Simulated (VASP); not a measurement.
# Mg16HO16 (a cell with a defect) in VASP: single point with PBE

Aim: the single point of Mg16HO16 (a cell with a defect) with PBE.

All numbers are computed with VASP 6.6.1; they aren't measurements. Logs are shortened: lines on timing, memory, paths and dates and some standing lists are left out, and cuts for length are marked.

### 1 The cell of the first run

The cell holds a defect, 33 atoms: a = 7.369 Å, b = 7.369 Å, c = 7.369 Å, α = 109.47°, β = 109.47°, γ = 109.47°.

### 2 Single point, PBE

File INCAR:

```
SYSTEM = Mg16HO16
PREC = Accurate
ENCUT = 520
EDIFF = 1E-6
ISMEAR = -1
SIGMA = 0.01
LREAL = Auto
LASPH = .True.
NELM = 120
ALGO = Normal
ISIF = 2
LWAVE = .False.
LCHARG = .False.
GGA = PE
NELECT = 128.0
NBANDS = 86
GGA_COMPAT = .False.
```

File KPOINTS:

```
Automatic mesh
0
Gamma
  1 1 1
  0 0 0
```

File POSCAR:

```
Mg16HO16
1.0
   -4.2543812300      4.2543812300      4.2543812300
    4.2543812300     -4.2543812300      4.2543812300
    4.2543812300      4.2543812300     -4.2543812300
Mg O H
16 16 1
Direct
    0.0009675908      0.0015531048     -0.0000253856
    0.0075324702      0.2574638804      0.7543260292
    0.0014200655      0.5036888760      0.5020532680
    0.0074702990      0.7558293031      0.2556948805
    0.2545473575      0.0037337980      0.7511246236
    0.2494340405      0.2480229070      0.5027127059
    0.2494593086      0.5042680437      0.2464206763
    0.2544806028      0.7526885408      0.0021367385
    0.5028108400      0.0047539228      0.5021559857
    0.4968615612      0.2375500561      0.2360244524
    0.5028893473      0.5037341235      0.0032883748
    0.5046650462      0.7604112855      0.7588838013
    0.7550303620      0.0068574014      0.2503884684
    0.7550003929      0.2520448785      0.0052149769
    0.7669799258      0.4981689194      0.7819215816
    0.7673098210      0.7839016580      0.4967253487
    0.0090450286      0.0097893202      0.5025303057
    0.0078177056      0.2560079695      0.2543751821
    0.0089121068      0.5041285405      0.0081359658
   -0.0147000225      0.7442145705      0.7425759069
    0.2534609481      0.0036475340      0.2504623922
    0.2534589501      0.2521112806      0.0021160539
    0.2550412014      0.5049704960      0.7513237125
    0.2550600055      0.7528510791      0.5033310097
    0.5020499773      0.0014943419     -0.0000837960
    0.5044433923      0.2540047404      0.7540253980
    0.5079393179      0.5047816319      0.5036647832
    0.5044091923      0.7554469913      0.2524953552
    0.7534856015      0.0042849945      0.7507143407
    0.7511138112      0.2560865943      0.5037297751
    0.7510705617      0.5053324758      0.2546166978
    0.7535281459      0.7523681652      0.0028598753
    0.6622039370      0.5426041709      0.5407677111
```

Potentials or basis: VASP PAW PBE potentials, release 64 (Mg, O, H).

Command:

```
$ cat potpaw_PBE.64/Mg/POTCAR potpaw_PBE.64/O/POTCAR potpaw_PBE.64/H/POTCAR > POTCAR
$ mpirun -np 1 vasp_gam > vasp.out
```

OUTCAR:

```text
SYSTEM = Mg16HO16
   PREC = Accurate
   ENCUT = 520
   EDIFF = 1E-6
   ISMEAR = -1
   LREAL = Auto
   LASPH = .True.
   NELM = 120
   ISIF = 2
   GGA = PE
   NELECT = 128.0

 ion  position               nearest neighbor table
   1  0.001  0.002  1.000-  29 2.13  32 2.13  20 2.13  21 2.13  22 2.13  18 2.14  10 2.99  13 2.99
                            12 2.99  14 2.99   4 3.02   2 3.02   8 3.02   5 3.02   7 3.02   6 3.02
   2  0.008  0.257  0.754-  23 2.12  22 2.12  19 2.12  17 2.13  29 2.14  30 2.15  16 2.85  15 2.90
                             7 2.96   6 2.97   8 2.98  11 2.98   3 3.00   5 3.01   1 3.02  14 3.03
   3  0.001  0.504  0.502-  20 2.12  31 2.12  30 2.13  24 2.13  23 2.13  18 2.14  13 2.99  14 2.99
                             2 3.00   4 3.00   5 3.01   8 3.01  12 3.03   7 3.03   6 3.03  10 3.04
   4  0.007  0.756  0.256-  24 2.12  21 2.12  17 2.12  19 2.13  32 2.14  31 2.15  15 2.85  16 2.90
                             6 2.96   7 2.97   9 2.98   5 2.98   3 3.00   8 3.01   1 3.02  13 3.03
   5  0.255  0.004  0.751-  26 2.12  25 2.12  24 2.12  17 2.13  22 2.13  20 2.21  10 2.92  16 2.94
                             6 2.96  12 2.97   4 2.98   9 2.99  11 3.01   3 3.01  14 3.01   2 3.01
   6  0.249  0.248  0.503-  17 2.04  18 2.12  23 2.13  26 2.13  21 2.13  27 2.19   4 2.96   5 2.96
                             2 2.97  13 2.98   9 2.99  11 3.01   1 3.02   3 3.03  12 3.08   7 3.08
   7  0.249  0.504  0.246-  19 2.04  18 2.12  24 2.13  28 2.13  22 2.13  27 2.19   2 2.96   8 2.96
                             4 2.97  14 2.98  11 2.99   9 3.01   1 3.02   3 3.03  12 3.08   6 3.08
   8  0.254  0.753  0.002-  28 2.12  25 2.12  23 2.12  19 2.13  21 2.13  20 2.21  10 2.92  15 2.94
                             7 2.96  12 2.97   2 2.98  11 2.99   9 3.01   3 3.01   4 3.01  13 3.01
   9  0.503  0.005  0.502-  30 2.12  26 2.13  29 2.13  21 2.13  28 2.13  24 2.13  16 2.93  15 2.98
[... 10 lines left out ...]
                            13 2.95  12 2.96   7 2.98   1 2.99   3 2.99   5 3.01   9 3.03   2 3.03
  15  0.767  0.498  0.782-  33 1.87  19 1.97  26 2.05  32 2.09  30 2.16  20 2.16  27 2.32  14 2.83
                             4 2.85   2 2.90  11 2.93   8 2.94   9 2.98   1 3.04   3 3.10   6 3.12
  16  0.767  0.784  0.497-  33 1.87  17 1.97  28 2.05  29 2.09  31 2.16  20 2.16  27 2.32  13 2.82
                             2 2.85   4 2.90   9 2.93   5 2.94  11 2.98   1 3.04   3 3.10   7 3.12
  17  0.009  0.010  0.503-  16 1.97   6 2.04   4 2.12   5 2.13   2 2.13  13 2.14
  18  0.008  0.256  0.254-  13 2.12   7 2.12  14 2.12   6 2.12   3 2.14   1 2.14
  19  0.009  0.504  0.008-  15 1.97   7 2.04   2 2.12   8 2.13   4 2.13  14 2.14
  20  0.985  0.744  0.743-   3 2.12   1 2.13  16 2.16  15 2.16   5 2.21   8 2.21
  21  0.253  0.004  0.250-  10 2.09   4 2.12   9 2.13   8 2.13   6 2.13   1 2.13
  22  0.253  0.252  0.002-  10 2.10   2 2.12  11 2.13   5 2.13   7 2.13   1 2.13
  23  0.255  0.505  0.751-  12 2.12   2 2.12   8 2.12   6 2.13  11 2.13   3 2.13
  24  0.255  0.753  0.503-  12 2.12   4 2.12   5 2.12   7 2.13   9 2.13   3 2.13
  25  0.502  0.001  1.000-  10 2.03  12 2.06  13 2.12  14 2.12   5 2.12   8 2.12
  26  0.504  0.254  0.754-  15 2.05   5 2.12   9 2.13   6 2.13  11 2.13  14 2.14
  27  0.508  0.505  0.504-  33 0.99  12 2.19   6 2.19   7 2.19  10 2.23  15 2.32  16 2.32
  28  0.504  0.755  0.252-  16 2.05   8 2.12  11 2.12   7 2.13   9 2.13  13 2.14
  29  0.753  0.004  0.751-  16 2.09   1 2.13   9 2.13  14 2.13  12 2.13   2 2.14
  30  0.751  0.256  0.504-   9 2.12   3 2.13  10 2.15   2 2.15  13 2.16  15 2.16
  31  0.751  0.505  0.255-  11 2.12   3 2.12  10 2.15   4 2.15  14 2.16  16 2.16
  32  0.754  0.752  0.003-  15 2.09   1 2.13  11 2.13  13 2.13  12 2.13   4 2.14
  33  0.662  0.543  0.541-  27 0.99  16 1.87  15 1.87  10 2.14

  LATTYP: Found a body centered cubic cell.
 ALAT       =     8.5087624600

  Lattice vectors:

 A1 = (  -4.2543812300,   4.2543812300,   4.2543812300)
 A2 = (   4.2543812300,  -4.2543812300,   4.2543812300)
 A3 = (   4.2543812300,   4.2543812300,  -4.2543812300)

Analysis of symmetry for initial positions (statically):
=====================================================================
 Subroutine PRICEL returns:
 Original cell was already a primitive cell.

 Routine SETGRP: Setting up the symmetry group for a
 body centered cubic supercell.

 Subroutine GETGRP returns: Found  1 space group operations
 (whereof  1 operations were pure point group operations)
 out of a pool of 48 trial point group operations.

The static configuration has the point symmetry C_1 .

Analysis of symmetry for dynamics (positions and initial velocities):
=====================================================================
 Subroutine PRICEL returns:
 Original cell was already a primitive cell.

 Routine SETGRP: Setting up the symmetry group for a
 body centered cubic supercell.

 Subroutine GETGRP returns: Found  1 space group operations
 (whereof  1 operations were pure point group operations)
 out of a pool of 48 trial point group operations.
[... 98 lines left out ...]
 generate k-points for:    1    1    1

 Generating k-lattice:

  Cartesian coordinates                     Fractional coordinates (reciprocal lattice)
     0.000000000  0.117525904  0.117525904     1.000000000  0.000000000  0.000000000
     0.117525904  0.000000000  0.117525904     0.000000000  1.000000000  0.000000000
     0.117525904  0.117525904  0.000000000     0.000000000  0.000000000  1.000000000

  Length of vectors
     0.166206727  0.166206727  0.166206727

  Shift w.r.t. Gamma in fractional coordinates (k-lattice)
     0.000000000  0.000000000  0.000000000

 Subroutine IBZKPT returns following result:
 ===========================================

 Found      1 irreducible k-points:

 Following reciprocal coordinates:
            Coordinates               Weight
  0.000000  0.000000  0.000000      1.000000
   k-points           NKPTS =      1   k-points in BZ     NKDIM =      1   number of bands    NBANDS=     86
   number of dos      NEDOS =    301   number of ions     NIONS =     33
   total plane-waves  NPLWV = 175616
   dimension x,y,z NGX =    56 NGY =   56 NGZ =   56
   dimension x,y,z NGXF=   112 NGYF=  112 NGZF=  112
   ions per type =              16  16   1
   NGX,Y,Z   is equivalent  to a cutoff of  12.63, 12.63, 12.63 a.u.
   NGXF,Y,Z  is equivalent  to a cutoff of  25.27, 25.27, 25.27 a.u.
 SYSTEM =  Mg16HO16
   PREC   = accura    normal or accurate (medium, high low for compatibility)
   ISTART =      0    job   : 0-new  1-cont  2-samecut
   ICHARG =      2    charge: 1-file 2-atom 10-const
   ISPIN  =      1    spin polarized calculation?
   LNONCOLLINEAR =      F non collinear calculations
   LSORBIT =      F    spin-orbit coupling
   LASPH  =      T    aspherical Exc in radial PAW
   ENCUT  =  520.0 eV  38.22 Ry    6.18 a.u.  13.70 13.70 13.70*2*pi/ulx,y,z
   NELM   =    120;   NELMIN=  2; NELMDL= -5     # of ELM steps
   EDIFF  = 0.1E-05   stopping-criterion for ELM
   LREAL  =      T    real-space projection
   EDIFFG = 0.1E-04   stopping-criterion for IOM
   NSW    =      0    number of steps for IOM
   IBRION =     -1    ionic relax: 0-MD 1-quasi-New 2-CG
   NFREE  =      0    steps in history (QN), initial steepest desc. (CG)
   ISIF   =      2    stress and relaxation
   ISYM   =      2    0-nonsym 1-usesym 2-fastsym
   POTIM  = 0.5000    time-step for ionic-motion
   TEBEG  =    0.0;   TEEND  =   0.0 temperature during run
   PSTRESS=    0.0 pullay stress
   NELECT =     128.0000    total number of electrons
   NUPDOWN=      -1.0000    fix difference up-down
   EMIN   =  10.00;   EMAX   =-10.00  energy-range for DOS
   EFERMI =   0.00;   METHOD = LEGACY
   ISMEAR =    -1;   SIGMA  =   0.01  broadening in eV -4-tet -1-fermi 0-gaus
   EFERMI_NEDOS =   21; number of points for ismear=-14 and -15
   IALGO  =     38    algorithm
   IMIX   =      4    mixing-type and parameters
     AMIX     =   0.40;   BMIX     =  1.00
     AMIX_MAG =   1.60;   BMIX_MAG =  1.00
  volume/ion in A,a.u.               =       9.33        62.99
  Fermi-wavevector in a.u.,A,eV,Ry     =   1.221673  2.308628 20.306500  1.492486
  Thomas-Fermi vector in A             =   2.356847
   LORBIT       =      0    0 simple, 1 ext, 2 COOP (PROOUT), +10 PAW based schemes
   GGA     = PE    functional components
   LHFCALC =     F    Hartree Fock is set to
   AEXX    =    0.0000 exact exchange contribution
   IVDW    =     0    specifies the selected vdW correction
   LEPSILON=     F    determine dielectric tensor
   LRPA    =     F    only Hartree local field effects (RPA)
 non-spin polarized calculation
  energy-cutoff  :      520.00
  volume of cell :      308.01
 maximum number of plane-waves:      4196
 NGX is ok and might be reduce to    54

 number of electron     127.9999998 magnetization

 Free energy of the ion-electron system (eV)
  ---------------------------------------------------
  ext. energy  EPLUGINS =         0.00000000
  ---------------------------------------------------
  free energy    TOTEN  =      -196.96080931 eV

  energy without entropy =     -196.96080931  energy(sigma->0) =     -196.96080931

 E-fermi :   3.3835     XC(G=0): -10.9185

 val. band max:        3.0429126996   @ k =   0.0000   0.0000   0.0000
 cond. band min:       7.3183466785   @ k =   0.0000   0.0000   0.0000
 fundamental gap:      4.2754339789
 Fermi energy:         3.3835102158

 k-point     1 :       0.0000    0.0000    0.0000
  band No.  band energies     occupation
      1     -16.5417      2.00000
      2     -13.9366      2.00000
      3     -13.1766      2.00000
      4     -13.1263      2.00000
      5     -12.8934      2.00000
      6     -12.8816      2.00000
[... 68 lines left out ...]
     75      12.2126      0.00000
     76      12.2504      0.00000
 [bands above 76 left out]

------------------------ aborting loop because EDIFF is reached ----------------------------------------

  FORCE on cell =-STRESS in cart. coord.  units (eV):
  Direction    XX          YY          ZZ          XY          YZ          ZX
  --------------------------------------------------------------------------------------
  -------------------------------------------------------------------------------------
  Total       -7.0411495     -5.0404852     -4.9793459      0.9799503     -3.4046519      0.9920033
  in kB      -36.6256167    -26.2188550    -25.9008295      5.0973612    -17.7098180      5.1600568
  external PRESSURE =     -29.5817671 kB  Pullay stress =       0.0000000 kB

 VOLUME and BASIS-vectors are now :
 -----------------------------------------------------------------------------
  energy-cutoff  :      520.00
  volume of cell :      308.01
      direct lattice vectors                 reciprocal lattice vectors
    -4.254381230  4.254381230  4.254381230     0.000000000  0.117525904  0.117525904
     4.254381230 -4.254381230  4.254381230     0.117525904  0.000000000  0.117525904
     4.254381230  4.254381230 -4.254381230     0.117525904  0.117525904  0.000000000

 POSITION                                       TOTAL-FORCE (eV/Angst)
 -----------------------------------------------------------------------------------
      4.25676      4.25178     -4.24355        -0.001138      0.005911      0.005461
      4.27249      2.14589     -2.08179         0.001265      0.009206      0.001531
      4.27277     -0.00092      0.01300         0.003216      0.007651      0.004005
      4.27163     -2.09598      2.15954         0.005527      0.004399      0.010074
      2.12851      4.26263     -2.09674         0.005482      0.004131     -0.000704
      2.13273      2.14473     -0.02236        -0.002293      0.003467     -0.002039
[... 25 lines left out ...]
      0.00723      0.01710      6.39449        -0.006935     -0.003944      0.007173
      1.79181      2.80945      2.82508        -0.141999     -0.037676     -0.043759
 -----------------------------------------------------------------------------------
    total drift:                               -0.001748     -0.000355     -0.008720

  FREE ENERGIE OF THE ION-ELECTRON SYSTEM (eV)
  ---------------------------------------------------
  free  energy   TOTEN  =      -196.9608093087 eV

  energy  without entropy=     -196.9608093087  energy(sigma->0) =     -196.96080931
```

Wall time 2 min (1 thread of Intel Xeon (Emerald Rapids), shared host); peak memory 0.39 GiB.

What came out:

* Free energy: -196.9608 eV
* Largest force: 0.186 eV/Å

Forces on the atoms (eV/Å):
```
Mg  -0.001  0.006  0.005
Mg   0.001  0.009  0.002
Mg   0.003  0.008  0.004
Mg   0.006  0.004  0.010
Mg   0.005  0.004 -0.001
Mg  -0.002  0.003 -0.002
Mg   0.002 -0.001  0.001
Mg   0.004  0.001  0.004
Mg   0.001  0.003  0.004
Mg  -0.036 -0.014 -0.015
Mg   0.005  0.000  0.001
Mg   0.013 -0.002  0.000
Mg  -0.001  0.009 -0.001
Mg  -0.005  0.000  0.005
Mg   0.017  0.028  0.023
Mg   0.013  0.023  0.016
O    0.006  0.004  0.011
O    0.006  0.002  0.001
O    0.001  0.010  0.001
O   -0.006  0.032  0.031
O    0.007  0.010 -0.002
O    0.006  0.002  0.009
O   -0.002  0.004  0.004
O    0.001  0.004  0.003
O   -0.006  0.012  0.009
O    0.006  0.001  0.013
O    0.044 -0.138 -0.116
O    0.008  0.008  0.007
O   -0.001  0.007  0.000
O    0.027 -0.015  0.021
O    0.028  0.020 -0.013
O   -0.007 -0.004  0.007
H   -0.142 -0.038 -0.044
```

Caveat: the k points lie up to 1.04 Å⁻¹ apart, too coarse for converged energies, forces and pressures; the cell carries a net charge on a neutralising background, which shifts energy and pressure; the cell is charged against a uniform background, so pressure and absolute levels hang on convention.
